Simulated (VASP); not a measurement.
# ZrS2 in VASP: notebook

The runs below take ZrS2 through single point, with PBE+D3(BJ).

All numbers are computed with VASP 6.6.1; they aren't measurements. Logs are shortened: lines on timing, memory, paths and dates and some standing lists are left out, and cuts for length are marked.

### Step 1. The cell of the first run

The cell holds a slab with vacuum, 6 atoms: a = 3.542 Å, b = 3.542 Å, c = 23.803 Å, α = 90.00°, β = 90.00°, γ = 120.00°.

### Step 2. Single point, PBE+D3(BJ)

Input file INCAR:

```
PREC = Accurate
ENCUT = 400
EDIFF = 1E-6
ISMEAR = 0
SIGMA = 0.05
LREAL = False
LASPH = True
NELM = 120
ALGO = Normal
ISIF = 2
LWAVE = False
LCHARG = False
LDIPOL = True
IDIPOL = 3
DIPOL = 0.5 0.5 0.421
GGA = PE
IVDW = 12
NBANDS = 33
GGA_COMPAT = False
NELMDL = -8
```

Input file KPOINTS:

```
Automatic mesh
0
Gamma
  9 9 1
```

Input file POSCAR:

```
ZrS2
1.0
    3.5417231155      0.0000000000      0.0000000000
   -1.7708615578      3.0672221911      0.0000000000
    0.0000000000      0.0000000000     23.8028223139
Zr S
2 4
Direct
    0.0000000000      0.0000000000      0.2552514781
    0.6666666667      1.3333333333      0.5867840608
    0.3333333333      0.6666666667      0.3214497447
    0.3333333333      0.6666666667      0.1890532114
    0.3333333333      0.6666666667      0.6529823274
    0.3333333333      0.6666666667      0.5205857941
```

Potentials or basis: VASP PAW PBE potentials, release 64 (Zr_sv, S).

The run is started by

```
$ cat potpaw_PBE.64/Zr_sv/POTCAR potpaw_PBE.64/S/POTCAR > POTCAR
$ mpirun -np 1 vasp_std > vasp.out
```

OUTCAR:

```text
PREC = Accurate
   ENCUT = 400
   EDIFF = 1E-6
   ISMEAR = 0
   LREAL = False
   LASPH = True
   NELM = 120
   ISIF = 2
   GGA = PE
   IVDW = 12
   NELMDL = -8
 IVDW          = 12

 ion  position               nearest neighbor table
   1  0.000  0.000  0.255-   3 2.58   3 2.58   3 2.58   4 2.58   4 2.58   4 2.58
   2  0.667  0.333  0.587-   5 2.58   5 2.58   5 2.58   6 2.58   6 2.58   6 2.58
   3  0.333  0.667  0.321-   1 2.58   1 2.58   1 2.58
   4  0.333  0.667  0.189-   1 2.58   1 2.58   1 2.58
   5  0.333  0.667  0.653-   2 2.58   2 2.58   2 2.58
   6  0.333  0.667  0.521-   2 2.58   2 2.58   2 2.58

  LATTYP: Found a hexagonal cell.
 ALAT       =     3.5417231155
 C/A-ratio  =     6.7206897710

  Lattice vectors:

 A1 = (   3.5417231155,   0.0000000000,   0.0000000000)
 A2 = (  -1.7708615578,   3.0672221911,   0.0000000000)
 A3 = (   0.0000000000,   0.0000000000,  23.8028223139)

Analysis of symmetry for initial positions (statically):
=====================================================================
 Subroutine PRICEL returns:
 Original cell was already a primitive cell.

 Routine SETGRP: Setting up the symmetry group for a
 hexagonal supercell.

 Subroutine GETGRP returns: Found 12 space group operations
 (whereof  6 operations were pure point group operations)
 out of a pool of 24 trial point group operations.

The static configuration has the point symmetry C_3v.
 The point group associated with its full space group is D_3d.

Analysis of symmetry for dynamics (positions and initial velocities):
=====================================================================
 Subroutine PRICEL returns:
 Original cell was already a primitive cell.

 Routine SETGRP: Setting up the symmetry group for a
 hexagonal supercell.

 Subroutine GETGRP returns: Found 12 space group operations
 (whereof  6 operations were pure point group operations)
 out of a pool of 24 trial point group operations.

The dynamic configuration has the point symmetry C_3v.
 The point group associated with its full space group is D_3d.

 Subroutine INISYM returns: Found 12 space group operations
 (whereof  6 operations are pure point group operations),
 and found     1 'primitive' translations

----------------------------------------------------------------------------------------

                                     Primitive cell

  volume of cell :     258.5761

  direct lattice vectors                    reciprocal lattice vectors
     3.541723115  0.000000000  0.000000000     0.282348441  0.163013948  0.000000000
    -1.770861558  3.067222191  0.000000000     0.000000000  0.326027897  0.000000000
     0.000000000  0.000000000 23.802822314     0.000000000  0.000000000  0.042011825

  length of vectors
     3.541723115  3.541723115 23.802822314     0.326027897  0.326027897  0.042011825

  position of ions in fractional coordinates (direct lattice)
     0.000000000  0.000000000  0.255251478
     0.666666667  0.333333333  0.586784061
     0.333333333  0.666666667  0.321449745
     0.333333333  0.666666667  0.189053211
     0.333333333  0.666666667  0.652982327
     0.333333333  0.666666667  0.520585794

  ion indices of the primitive-cell ions
   primitive index   ion index
                 1           1
                 2           2
                 3           3
                 4           4
                 5           5
                 6           6

----------------------------------------------------------------------------------------

 KPOINTS: Automatic mesh

Automatic generation of k-mesh.
 Grid dimensions read from file:
 generate k-points for:    9    9    1

 Generating k-lattice:

  Cartesian coordinates                     Fractional coordinates (reciprocal lattice)
     0.031372049  0.018112661  0.000000000     0.111111111 -0.000000000  0.000000000
     0.000000000  0.036225322  0.000000000     0.000000000  0.111111111  0.000000000
     0.000000000  0.000000000  0.042011825     0.000000000  0.000000000  1.000000000

  Length of vectors
     0.036225322  0.036225322  0.042011825

  Shift w.r.t. Gamma in fractional coordinates (k-lattice)
     0.000000000  0.000000000  0.000000000

 Subroutine IBZKPT returns following result:
 ===========================================

 Found     12 irreducible k-points:

 Following reciprocal coordinates:
            Coordinates               Weight
  0.000000  0.000000  0.000000      1.000000
  0.111111  0.000000  0.000000      6.000000
  0.222222  0.000000  0.000000      6.000000
  0.333333  0.000000  0.000000      6.000000
  0.444444  0.000000  0.000000      6.000000
  0.111111  0.111111  0.000000      6.000000
  0.222222  0.111111  0.000000     12.000000
  0.333333  0.111111  0.000000     12.000000
  0.444444  0.111111  0.000000      6.000000
  0.222222  0.222222  0.000000      6.000000
  0.333333  0.222222  0.000000     12.000000
  0.333333  0.333333  0.000000      2.000000
   k-points           NKPTS =     12   k-points in BZ     NKDIM =     12   number of bands    NBANDS=     33
   number of dos      NEDOS =    301   number of ions     NIONS =      6
   total plane-waves  NPLWV =  92160
   dimension x,y,z NGX =    24 NGY =   24 NGZ =  160
   dimension x,y,z NGXF=    48 NGYF=   48 NGZF=  320
   ions per type =               2   4
   NGX,Y,Z   is equivalent  to a cutoff of  11.27, 11.27, 11.17 a.u.
   NGXF,Y,Z  is equivalent  to a cutoff of  22.53, 22.53, 22.35 a.u.
 SYSTEM =  unknown system
   PREC   = accura    normal or accurate (medium, high low for compatibility)
   ISTART =      0    job   : 0-new  1-cont  2-samecut
   ICHARG =      2    charge: 1-file 2-atom 10-const
   ISPIN  =      1    spin polarized calculation?
   LNONCOLLINEAR =      F non collinear calculations
   LSORBIT =      F    spin-orbit coupling
   LASPH  =      T    aspherical Exc in radial PAW
   ENCUT  =  400.0 eV  29.40 Ry    5.42 a.u.   5.78  5.78 38.82*2*pi/ulx,y,z
   NELM   =    120;   NELMIN=  2; NELMDL= -8     # of ELM steps
   EDIFF  = 0.1E-05   stopping-criterion for ELM
   LREAL  =      F    real-space projection
   EDIFFG = 0.1E-04   stopping-criterion for IOM
   NSW    =      0    number of steps for IOM
   IBRION =     -1    ionic relax: 0-MD 1-quasi-New 2-CG
   NFREE  =      0    steps in history (QN), initial steepest desc. (CG)
   ISIF   =      2    stress and relaxation
   ISYM   =      2    0-nonsym 1-usesym 2-fastsym
   POTIM  = 0.5000    time-step for ionic-motion
   TEBEG  =    0.0;   TEEND  =   0.0 temperature during run
   PSTRESS=    0.0 pullay stress
   NELECT =      48.0000    total number of electrons
   NUPDOWN=      -1.0000    fix difference up-down
   EMIN   =  10.00;   EMAX   =-10.00  energy-range for DOS
   EFERMI =   0.00;   METHOD = LEGACY
   ISMEAR =     0;   SIGMA  =   0.05  broadening in eV -4-tet -1-fermi 0-gaus
   EFERMI_NEDOS =   21; number of points for ismear=-14 and -15
   IALGO  =     38    algorithm
   IMIX   =      4    mixing-type and parameters
     AMIX     =   0.40;   BMIX     =  1.00
     AMIX_MAG =   1.60;   BMIX_MAG =  1.00
  volume/ion in A,a.u.               =      43.10       290.83
  Fermi-wavevector in a.u.,A,eV,Ry     =   0.933883  1.764783 11.866151  0.872137
  Thomas-Fermi vector in A             =   2.060631
   LORBIT       =      0    0 simple, 1 ext, 2 COOP (PROOUT), +10 PAW based schemes
   GGA     = PE    functional components
   LHFCALC =     F    Hartree Fock is set to
   AEXX    =    0.0000 exact exchange contribution
   IVDW    =    12    specifies the selected vdW correction
   LEPSILON=     F    determine dielectric tensor
   LRPA    =     F    only Hartree local field effects (RPA)
 non-spin polarized calculation
 Gauss-broadening in eV      SIGMA  =   0.05
  energy-cutoff  :      400.00
  volume of cell :      258.58
 maximum number of plane-waves:      4719
 NGX is ok and might be reduce to    24
   NGX = 11   NGY = 11   NGZ = 77

 dipolmoment           0.000000      0.000000      0.000208 electrons x Angstroem

 number of electron      47.9999990 magnetization

 dipolmoment           0.000000      0.000000     -0.000004 electrons x Angstroem

 Free energy of the ion-electron system (eV)
  ---------------------------------------------------
  ext. energy  EPLUGINS =         0.00000000
  ---------------------------------------------------
  free energy    TOTEN  =       -41.73454273 eV

  energy without entropy =      -41.73454273  energy(sigma->0) =      -41.73454273

 E-fermi :  -0.5817     XC(G=0):  -5.5918

 val. band max:       -0.9512285303   @ k =   0.1111   0.1111   0.0000
 cond. band min:       0.0260283618   @ k =   0.3333   0.0000   0.0000
 fundamental gap:      0.9772568921
 Fermi energy:        -0.5816706616

 k-point     1 :       0.0000    0.0000    0.0000
  band No.  band energies     occupation
      1     -49.4669      2.00000
      2     -49.4669      2.00000
      3     -27.4918      2.00000
      4     -27.4917      2.00000
      5     -27.3910      2.00000
      6     -27.3910      2.00000
[... 25 lines left out ...]
     32       2.9633      0.00000
     33       2.9666      0.00000

 k-point     2 :       0.1111    0.0000    0.0000
  band No.  band energies     occupation
      1     -49.4635      2.00000
      2     -49.4635      2.00000
      3     -27.4825      2.00000
      4     -27.4824      2.00000
      5     -27.4331      2.00000
      6     -27.4331      2.00000
[... 25 lines left out ...]
     32       2.9668      0.00000
     33       3.1573      0.00000
[... 322 lines left out ...]
     32       4.1481      0.00000
     33       4.7228      0.00000

 k-point    12 :       0.3333    0.3333    0.0000
  band No.  band energies     occupation
      1     -49.4337      2.00000
      2     -49.4337      2.00000
      3     -27.6612      2.00000
      4     -27.6612      2.00000
      5     -27.6016      2.00000
      6     -27.6016      2.00000
[... 25 lines left out ...]
     32       4.2874      0.00000
     33       4.8425      0.00000

------------------------ aborting loop because EDIFF is reached ----------------------------------------

 vacuum level on the upper side and lower side of the slab       (xc-potential included)        -0.144        -0.145

 Edisp (eV)   -1.61398

 E8    (eV) :    -0.7108

  FORCE on cell =-STRESS in cart. coord.  units (eV):
  Direction    XX          YY          ZZ          XY          YZ          ZX
  --------------------------------------------------------------------------------------
  -------------------------------------------------------------------------------------
  Total      -0.17410    -0.17410    -0.47472     0.00000     0.00000     0.00000
  in kB      -1.07872    -1.07872    -2.94143     0.00000     0.00000     0.00000
  external pressure =       -1.70 kB  Pullay stress =        0.00 kB

 VOLUME and BASIS-vectors are now :
 -----------------------------------------------------------------------------
  energy-cutoff  :      400.00
  volume of cell :      258.58
      direct lattice vectors                 reciprocal lattice vectors
     3.541723115  0.000000000  0.000000000     0.282348441  0.163013948  0.000000000
    -1.770861558  3.067222191  0.000000000     0.000000000  0.326027897  0.000000000
     0.000000000  0.000000000 23.802822314     0.000000000  0.000000000  0.042011825

 POSITION                                       TOTAL-FORCE (eV/Angst)
 -----------------------------------------------------------------------------------
      0.00000      0.00000      6.07571         0.000000      0.000000      0.020510
      1.77086      1.02241     13.96712        -0.000000     -0.000000     -0.020510
     -0.00000      2.04481      7.65141        -0.000000     -0.000000      0.037172
     -0.00000      2.04481      4.50000         0.000000      0.000000      0.002167
     -0.00000      2.04481     15.54282        -0.000000     -0.000000     -0.002167
     -0.00000      2.04481     12.39141         0.000000      0.000000     -0.037172
 -----------------------------------------------------------------------------------
    total drift:                                0.000000     -0.000000     -0.000157

  FREE ENERGIE OF THE ION-ELECTRON SYSTEM (eV)
  ---------------------------------------------------
  free  energy   TOTEN  =       -43.3485257316 eV

  energy  without entropy=      -43.3485257316  energy(sigma->0) =      -43.34852573

 vacuum level on the upper side and lower side of the slab         5.750         5.750
```

Wall time 3.8 min (1 thread of Intel Xeon (Emerald Rapids), shared host); peak memory 0.31 GiB.

Results:

```
Free energy                : -43.3485 eV
Largest force              : 0.037 eV/Å
Band gap on the k mesh     : 0.98 eV (least direct gap 1.23 eV)
Dispersion energy per atom : -0.269 eV
```

Forces in eV/Å, atoms in the order of the input:
```
Zr   0.000  0.000  0.021
Zr   0.000  0.000 -0.021
S    0.000  0.000  0.037
S    0.000  0.000  0.002
S    0.000  0.000 -0.002
S    0.000  0.000 -0.037
```

### Step 3. Single point, PBE+D3(BJ) (layers slid over each other)

Input file INCAR:

```
SYSTEM = ZrS2
ALGO = Normal
DIPOL = 0.5 0.5 0.421
EDIFF = 1E-6
ENCUT = 400
GGA = PE
GGA_COMPAT = .False.
IDIPOL = 3
ISIF = 2
ISMEAR = 0
IVDW = 12
LASPH = .True.
LCHARG = .False.
LDIPOL = .True.
LREAL = .False.
LWAVE = .False.
NBANDS = 33
NELM = 120
NELMDL = -8
PREC = Accurate
SIGMA = 0.05
```

Input file KPOINTS:

```
k-points
0
Gamma
  9 9 1
  0 0 0
```

Input file POSCAR:

```
ZrS2
1.0
    3.5417231155      0.0000000000      0.0000000000
   -1.7708615578      3.0672221911      0.0000000000
    0.0000000000      0.0000000000     23.8028223139
Zr S
2 4
Direct
    0.0000000000      0.0000000000      0.2552514781
    1.0000000000      1.0000000000      0.5867840608
    0.3333333333      0.6666666667      0.3214497447
    0.3333333333      0.6666666667      0.1890532114
    0.6666666667      0.3333333333      0.6529823274
    0.6666666667      0.3333333333      0.5205857941
```

Potentials or basis: VASP PAW PBE potentials, release 64 (Zr_sv, S).

The run is started by

```
$ cat potpaw_PBE.64/Zr_sv/POTCAR potpaw_PBE.64/S/POTCAR > POTCAR
$ mpirun -np 1 vasp_std > vasp.out
```

Wall time 90 s (1 thread of Intel Xeon (Emerald Rapids), shared host); peak memory 0.32 GiB.

The run converged. Its results:

```
Free energy                : -43.3483 eV
Largest force              : 0.037 eV/Å
Band gap on the k mesh     : 0.98 eV (least direct gap 1.24 eV)
Dispersion energy per atom : -0.269 eV
```

Forces on the atoms (eV/Å):
```
Zr   0.000  0.000  0.021
Zr   0.000  0.000 -0.021
S    0.000  0.000  0.037
S    0.000  0.000  0.003
S    0.000  0.000 -0.003
S    0.000  0.000 -0.037
```

Levels at points of the mesh, in eV from the valence-band top:
```csv
k point,band 21,band 22,band 23,band 24,band 25,band 26,band 27,band 28
"(0.00, 0.00, 0.00)",-0.58,-0.58,-0.45,-0.29,2.34,2.46,3.82,3.82
```

Caveat: the cell differs from its parent crystal (layers slid over each other).
